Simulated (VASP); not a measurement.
A run of VASP 6.6.1 is set up as follows.

POSCAR

```
CaO
1.0
    0.0000000000      2.3975501188      2.3975501188
    2.3975501188      0.0000000000      2.3975501188
    2.3975501188      2.3975501188      0.0000000000
Ca O
1 1
Direct
    0.0000000000      0.0000000000      0.0000000000
    0.5000000000      0.5000000000      0.5000000000
```

File INCAR.step1:

```
PREC = Accurate ; ENCUT = 1000
EDIFF = 1E-5 ; ISMEAR = 0
SIGMA = 0.01 ; LREAL = False
LASPH = True ; NELM = 120
ALGO = Normal ; ISIF = 2
LWAVE = True ; LCHARG = False
GGA = PE ; NBANDS = 15
GGA_COMPAT = False
```

Contents of INCAR.step2:

```
PREC = Accurate ; ENCUT = 1000
EDIFF = 1E-6 ; ISMEAR = 0
SIGMA = 0.01 ; LREAL = False
LASPH = True ; NELM = 120
ALGO = Normal ; ISIF = 2
LWAVE = False ; LCHARG = False
GGA = PE ; LHFCALC = True
AEXX = 0.75 ; HFSCREEN = 0.5
PRECFOCK = Normal ; ISTART = 1
NBANDS = 15 ; GGA_COMPAT = False
```

Contents of KPOINTS:

```
regular mesh
0
Gamma
  4 4 4
```

Potentials or basis: VASP PAW PBE potentials, release 64 (Ca_sv, O_h).

The run is started by

```console
$ cat potpaw_PBE.64/Ca_sv/POTCAR potpaw_PBE.64/O_h/POTCAR > POTCAR
$ cp INCAR.step1 INCAR
$ mpirun -np 1 vasp_std > vasp.out
$ cp INCAR.step2 INCAR
$ mpirun -np 1 vasp_std > vasp.out
```

Problem. Estimate the pressure.

Solution. -2.5 GPa.

Problem. What does it give for the band gap on the k mesh?

Solution. 6.75 eV (least direct gap 7.18 eV).

Caveat: the k points lie up to 0.57 Å⁻¹ apart; the PAW data sets were made with another functional, which shifts forces and pressure a little. A k mesh can miss the band edges.

Run time: the VASP run behind this (2 atoms in its input) needed 17 min (wall time) on one MPI rank of AMD EPYC 7R43 (Zen 3). The host was shared, so the time is rough.
